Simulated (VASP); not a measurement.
# FeSi (P2_13) in VASP: notebook

Runs on FeSi. Level: PBE. Tasks: relaxation of the atoms.

All numbers are computed with VASP 6.6.1; they aren't measurements. Logs are shortened: lines on timing, memory, paths and dates and some standing lists are left out, and cuts for length are marked.

### Step 1. The cell of the first run

The structure is cubic, space group P2_13 (No. 198). The conventional cell has a = 4.492 Å, b = 4.492 Å, c = 4.492 Å, α = 90.00°, β = 90.00°, γ = 90.00°. Within 3.0 Å of Fe (site symmetry 3) lie 7 Si at 2.30 to 2.53 Å and 6 Fe at 2.75 Å. Si (site symmetry 3) has 7 Fe at 2.30 to 2.53 Å and 6 Si at 2.79 Å within 3.0 Å.

### Step 2. Relaxation of the atoms, PBE (11.33 Å³/atom)

The input, INCAR:

```
  PREC = Accurate
  ENCUT = 520
  EDIFF = 1E-7
  ISMEAR = 0
  SIGMA = 0.01
  LREAL = False
  LASPH = True
  NELM = 60
  ALGO = Normal
  ISIF = 2
  LWAVE = False
  LCHARG = False
  GGA = PE
  IBRION = 2
  NSW = 50
  EDIFFG = -0.01
```

The input, KPOINTS:

```
regular mesh
0
Gamma
  8 8 8
```

The input, POSCAR:

```
FeSi
1.0
    4.4920118238      0.0000000000      0.0000000000
    0.0000000000      4.4920118238      0.0000000000
    0.0000000000      0.0000000000      4.4920118238
Fe Si
4 4
Direct
    0.1359900664      0.1359900664      0.1359900664
    0.3640099336      0.8640099336      0.6359900664
    0.6359900664      0.3640099336      0.8640099336
    0.8640099336      0.6359900664      0.3640099336
    0.8407102846      0.8407102846      0.8407102846
    0.6592897154      0.1592897154      0.3407102846
    0.3407102846      0.6592897154      0.1592897154
    0.1592897154      0.3407102846      0.6592897154
```

Potentials or basis: VASP PAW PBE potentials, release 64 (Fe, Si).

Command:

```sh
cat potpaw_PBE.64/Fe/POTCAR potpaw_PBE.64/Si/POTCAR > POTCAR
mpirun -np 1 vasp_std > vasp.out
```

OUTCAR:

```text
PREC = Accurate
   ENCUT = 520
   EDIFF = 1E-7
   ISMEAR = 0
   LREAL = False
   LASPH = True
   NELM = 60
   ISIF = 2
   GGA = PE
   IBRION = 2
   NSW = 50
   EDIFFG = -0.01

 ion  position               nearest neighbor table
   1  0.136  0.136  0.136-   5 2.30   6 2.33   7 2.33   8 2.33   7 2.53   8 2.53   6 2.53   3 2.75
                             4 2.75   2 2.75   2 2.75   4 2.75   3 2.75
   2  0.364  0.864  0.636-   6 2.30   5 2.33   7 2.33   8 2.33   7 2.53   8 2.53   5 2.53   1 2.75
                             1 2.75   3 2.75   3 2.75   4 2.75   4 2.75
   3  0.636  0.364  0.864-   7 2.30   6 2.33   5 2.33   8 2.33   8 2.53   6 2.53   5 2.53   1 2.75
                             4 2.75   2 2.75   2 2.75   4 2.75   1 2.75
   4  0.864  0.636  0.364-   8 2.30   6 2.33   7 2.33   5 2.33   6 2.53   5 2.53   7 2.53   1 2.75
                             3 2.75   2 2.75   1 2.75   2 2.75   3 2.75
   5  0.841  0.841  0.841-   1 2.30   2 2.33   3 2.33   4 2.33   3 2.53   4 2.53   2 2.53   6 2.79
                             7 2.79   8 2.79   6 2.79   8 2.79   7 2.79
   6  0.659  0.159  0.341-   2 2.30   1 2.33   3 2.33   4 2.33   3 2.53   4 2.53   1 2.53   8 2.79
                             5 2.79   5 2.79   7 2.79   7 2.79   8 2.79
   7  0.341  0.659  0.159-   3 2.30   2 2.33   1 2.33   4 2.33   4 2.53   2 2.53   1 2.53   8 2.79
                             5 2.79   8 2.79   6 2.79   6 2.79   5 2.79
   8  0.159  0.341  0.659-   4 2.30   2 2.33   3 2.33   1 2.33   2 2.53   1 2.53   3 2.53   7 2.79
                             5 2.79   7 2.79   5 2.79   6 2.79   6 2.79

  LATTYP: Found a simple cubic cell.
 ALAT       =     4.4920118238

  Lattice vectors:

 A1 = (   4.4920118238,   0.0000000000,   0.0000000000)
 A2 = (   0.0000000000,   4.4920118238,   0.0000000000)
 A3 = (   0.0000000000,   0.0000000000,   4.4920118238)

Analysis of symmetry for initial positions (statically):
=====================================================================
 Subroutine PRICEL returns:
 Original cell was already a primitive cell.

 Routine SETGRP: Setting up the symmetry group for a
 simple cubic supercell.

 Subroutine GETGRP returns: Found 12 space group operations
 (whereof  3 operations were pure point group operations)
 out of a pool of 48 trial point group operations.

The static configuration has the point symmetry C_3 .
 The point group associated with its full space group is T   .

Analysis of symmetry for dynamics (positions and initial velocities):
=====================================================================
 Subroutine PRICEL returns:
 Original cell was already a primitive cell.

 Routine SETGRP: Setting up the symmetry group for a
 simple cubic supercell.

 Subroutine GETGRP returns: Found 12 space group operations
 (whereof  3 operations were pure point group operations)
 out of a pool of 48 trial point group operations.

The dynamic configuration has the point symmetry C_3 .
 The point group associated with its full space group is T   .

 Subroutine INISYM returns: Found 12 space group operations
 (whereof  3 operations are pure point group operations),
 and found     1 'primitive' translations

----------------------------------------------------------------------------------------

                                     Primitive cell

  volume of cell :      90.6406

  direct lattice vectors                    reciprocal lattice vectors
     4.492011824  0.000000000  0.000000000     0.222617402  0.000000000  0.000000000
     0.000000000  4.492011824  0.000000000     0.000000000  0.222617402  0.000000000
     0.000000000  0.000000000  4.492011824     0.000000000  0.000000000  0.222617402

  length of vectors
     4.492011824  4.492011824  4.492011824     0.222617402  0.222617402  0.222617402

  position of ions in fractional coordinates (direct lattice)
     0.135990066  0.135990066  0.135990066
     0.364009934  0.864009934  0.635990066
     0.635990066  0.364009934  0.864009934
     0.864009934  0.635990066  0.364009934
     0.840710285  0.840710285  0.840710285
     0.659289715  0.159289715  0.340710285
     0.340710285  0.659289715  0.159289715
     0.159289715  0.340710285  0.659289715

  ion indices of the primitive-cell ions
   primitive index   ion index
                 1           1
                 2           2
                 3           3
                 4           4
                 5           5
                 6           6
                 7           7
                 8           8

----------------------------------------------------------------------------------------

 KPOINTS: regular mesh

Automatic generation of k-mesh.
 Grid dimensions read from file:
 generate k-points for:    8    8    8

 Generating k-lattice:

  Cartesian coordinates                     Fractional coordinates (reciprocal lattice)
     0.027827175  0.000000000  0.000000000     0.125000000  0.000000000  0.000000000
     0.000000000  0.027827175  0.000000000     0.000000000  0.125000000  0.000000000
     0.000000000  0.000000000  0.027827175     0.000000000  0.000000000  0.125000000

  Length of vectors
     0.027827175  0.027827175  0.027827175

  Shift w.r.t. Gamma in fractional coordinates (k-lattice)
     0.000000000  0.000000000  0.000000000

 Subroutine IBZKPT returns following result:
 ===========================================

 Found     45 irreducible k-points:

 Following reciprocal coordinates:
            Coordinates               Weight
  0.000000  0.000000  0.000000      1.000000
  0.125000  0.000000  0.000000      6.000000
  0.250000  0.000000  0.000000      6.000000
  0.375000  0.000000  0.000000      6.000000
  0.500000  0.000000  0.000000      3.000000
  0.125000  0.125000  0.000000     12.000000
[... 16 lines left out ...]
  0.250000  0.125000  0.125000     24.000000
  0.375000  0.125000  0.125000     24.000000
 [... further k-points ...]
   k-points           NKPTS =     45   k-points in BZ     NKDIM =     45   number of bands    NBANDS=     29
   number of dos      NEDOS =    301   number of ions     NIONS =      8
   total plane-waves  NPLWV =  46656
   dimension x,y,z NGX =    36 NGY =   36 NGZ =   36
   dimension x,y,z NGXF=    72 NGYF=   72 NGZF=   72
   ions per type =               4   4
   NGX,Y,Z   is equivalent  to a cutoff of  13.32, 13.32, 13.32 a.u.
   NGXF,Y,Z  is equivalent  to a cutoff of  26.65, 26.65, 26.65 a.u.
 SYSTEM =  unknown system
   PREC   = accura    normal or accurate (medium, high low for compatibility)
   ISTART =      0    job   : 0-new  1-cont  2-samecut
   ICHARG =      2    charge: 1-file 2-atom 10-const
   ISPIN  =      1    spin polarized calculation?
   LNONCOLLINEAR =      F non collinear calculations
   LSORBIT =      F    spin-orbit coupling
   LASPH  =      T    aspherical Exc in radial PAW
   ENCUT  =  520.0 eV  38.22 Ry    6.18 a.u.   8.35  8.35  8.35*2*pi/ulx,y,z
   NELM   =     60;   NELMIN=  2; NELMDL= -5     # of ELM steps
   EDIFF  = 0.1E-06   stopping-criterion for ELM
   LREAL  =      F    real-space projection
   EDIFFG = -.1E-01   stopping-criterion for IOM
   NSW    =     50    number of steps for IOM
   IBRION =      2    ionic relax: 0-MD 1-quasi-New 2-CG
   NFREE  =      1    steps in history (QN), initial steepest desc. (CG)
   ISIF   =      2    stress and relaxation
   ISYM   =      2    0-nonsym 1-usesym 2-fastsym
   POTIM  = 0.5000    time-step for ionic-motion
   TEBEG  =    0.0;   TEEND  =   0.0 temperature during run
   PSTRESS=    0.0 pullay stress
   NELECT =      48.0000    total number of electrons
   NUPDOWN=      -1.0000    fix difference up-down
   EMIN   =  10.00;   EMAX   =-10.00  energy-range for DOS
   EFERMI =   0.00;   METHOD = LEGACY
   ISMEAR =     0;   SIGMA  =   0.01  broadening in eV -4-tet -1-fermi 0-gaus
   EFERMI_NEDOS =   21; number of points for ismear=-14 and -15
   IALGO  =     38    algorithm
   IMIX   =      4    mixing-type and parameters
     AMIX     =   0.40;   BMIX     =  1.00
     AMIX_MAG =   1.60;   BMIX_MAG =  1.00
  volume/ion in A,a.u.               =      11.33        76.46
  Fermi-wavevector in a.u.,A,eV,Ry     =   1.324487  2.502917 23.868234  1.754266
  Thomas-Fermi vector in A             =   2.454018
   LORBIT       =      0    0 simple, 1 ext, 2 COOP (PROOUT), +10 PAW based schemes
   GGA     = PE    functional components
   LHFCALC =     F    Hartree Fock is set to
   AEXX    =    0.0000 exact exchange contribution
   IVDW    =     0    specifies the selected vdW correction
   LEPSILON=     F    determine dielectric tensor
   LRPA    =     F    only Hartree local field effects (RPA)
 conjugate gradient relaxation of ions
 non-spin polarized calculation
 Gauss-broadening in eV      SIGMA  =   0.01
  energy-cutoff  :      520.00
  volume of cell :       90.64
 maximum number of plane-waves:      2469
 NGX is ok and might be reduce to    36

--------------------------------------- Ionic step        1  -------------------------------------------

 number of electron      48.0000005 magnetization

 Free energy of the ion-electron system (eV)
  ---------------------------------------------------
  ext. energy  EPLUGINS =         0.00000000
  ---------------------------------------------------
  free energy    TOTEN  =       -58.73059100 eV

  energy without entropy =      -58.73059100  energy(sigma->0) =      -58.73059100

------------------------ aborting loop because EDIFF is reached ----------------------------------------

  FORCE on cell =-STRESS in cart. coord.  units (eV):
  Direction    XX          YY          ZZ          XY          YZ          ZX
  --------------------------------------------------------------------------------------
  -------------------------------------------------------------------------------------
  Total       -3.5375475     -3.5375475     -3.5375475     -0.0000000     -0.0000000     -0.0000000
  in kB      -62.5302532    -62.5302532    -62.5302532     -0.0000000     -0.0000000     -0.0000000
  external PRESSURE =     -62.5302532 kB  Pullay stress =       0.0000000 kB
[... 69 lines left out ...]
  energy  without entropy=      -58.7319701211  energy(sigma->0) =      -58.73197012

--------------------------------------- Ionic step        3  -------------------------------------------

 number of electron      47.9999990 magnetization

 Free energy of the ion-electron system (eV)
  ---------------------------------------------------
  ext. energy  EPLUGINS =         0.00000000
  ---------------------------------------------------
  free energy    TOTEN  =       -58.73243255 eV

  energy without entropy =      -58.73243255  energy(sigma->0) =      -58.73243255

 E-fermi :   9.3840     XC(G=0): -12.6520

 val. band max:        9.3396353992   @ k =  -0.1250   0.3750   0.0000
 cond. band min:       9.5016829679   @ k =   0.2500   0.2500   0.0000
 fundamental gap:      0.1620475688
 Fermi energy:         9.3839769906

 k-point     1 :       0.0000    0.0000    0.0000
  band No.  band energies     occupation
      1      -3.6614      2.00000
      2       1.5921      2.00000
      3       1.5921      2.00000
      4       1.5921      2.00000
      5       4.4164      2.00000
      6       4.4164      2.00000
[... 757 lines left out ...]
     28      11.3789      0.00000
     29      11.6722      0.00000

 [... further k-points ...]

------------------------ aborting loop because EDIFF is reached ----------------------------------------

  FORCE on cell =-STRESS in cart. coord.  units (eV):
  Direction    XX          YY          ZZ          XY          YZ          ZX
  --------------------------------------------------------------------------------------
  -------------------------------------------------------------------------------------
  Total       -3.3762527     -3.3762527     -3.3762527      0.0000000      0.0000000      0.0000000
  in kB      -59.6791805    -59.6791805    -59.6791805      0.0000000      0.0000000      0.0000000
  external PRESSURE =     -59.6791805 kB  Pullay stress =       0.0000000 kB
[... 23 lines left out ...]
  FREE ENERGIE OF THE ION-ELECTRON SYSTEM (eV)
  ---------------------------------------------------
  free  energy   TOTEN  =       -58.7324325513 eV

  energy  without entropy=      -58.7324325513  energy(sigma->0) =      -58.73243255

 reached required accuracy - stopping structural energy minimisation
```

Wall time 4.4 min (1 thread of Intel Xeon (Emerald Rapids), shared host); peak memory 0.27 GiB.

What came out:

```yaml
Free_energy: -58.7324 eV
Energy_gained_by_relaxing: 0.2 meV/atom
Ionic_steps: 3
Pressure_after_relaxing: -6.0 GPa
Largest_force_after_relaxing: 0.009 eV/Å
Band_gap_on_the_k_mesh: 0.16 eV (least direct gap 0.17 eV)
```

Forces on the atoms (eV/Å):
```
Fe  -0.005 -0.005 -0.005
Fe   0.005  0.005 -0.005
Fe  -0.005  0.005  0.005
Fe   0.005 -0.005  0.005
Si   0.004  0.004  0.004
Si  -0.004 -0.004  0.004
Si   0.004 -0.004 -0.004
Si  -0.004  0.004 -0.004
```

Step by step:
```
step  energy change (eV)  largest force (eV/Å)  pressure (GPa)
   1              0.0000                0.0824           -6.25
   2             -0.0014                0.0441           -6.10
   3             -0.0018                0.0089           -5.97
```

Final structure:
```cif
data_structure
_symmetry_space_group_name_H-M 'P 1'
_symmetry_Int_Tables_number 1
_cell_length_a 4.4920
_cell_length_b 4.4920
_cell_length_c 4.4920
_cell_angle_alpha 90.000
_cell_angle_beta 90.000
_cell_angle_gamma 90.000
_cell_volume 90.64
loop_
_atom_site_label
_atom_site_type_symbol
_atom_site_fract_x
_atom_site_fract_y
_atom_site_fract_z
_atom_site_occupancy
Fe1 Fe 0.13501 0.13501 0.13501 1
Fe2 Fe 0.36499 0.86499 0.63501 1
Fe3 Fe 0.63501 0.36499 0.86499 1
Fe4 Fe 0.86499 0.63501 0.36499 1
Si1 Si 0.84009 0.84009 0.84009 1
Si2 Si 0.65991 0.15991 0.34009 1
Si3 Si 0.34009 0.65991 0.15991 1
Si4 Si 0.15991 0.34009 0.65991 1
```

Levels at points of the mesh, in eV from the valence-band top:
```
           k point  band 21  band 22  band 23  band 24  band 25  band 26  band 27  band 28
(0.00, 0.00, 0.00)    -0.27    -0.27    -0.03    -0.03     0.63     0.63     0.63     2.90
(0.50, 0.00, 0.00)    -0.36    -0.36    -0.01    -0.01     0.20     0.20     1.67     1.67
(0.50, 0.50, 0.00)    -0.97    -0.97    -0.34    -0.34     0.62     0.62     1.25     1.25
(0.50, 0.50, 0.50)    -0.63    -0.63    -0.63    -0.63     0.48     0.48     0.48     0.48
```

A k mesh can miss the band edges. Spin polarisation is off, so any magnetic state and its effect on volume and gap are missing.

[end of part 1 of 2]
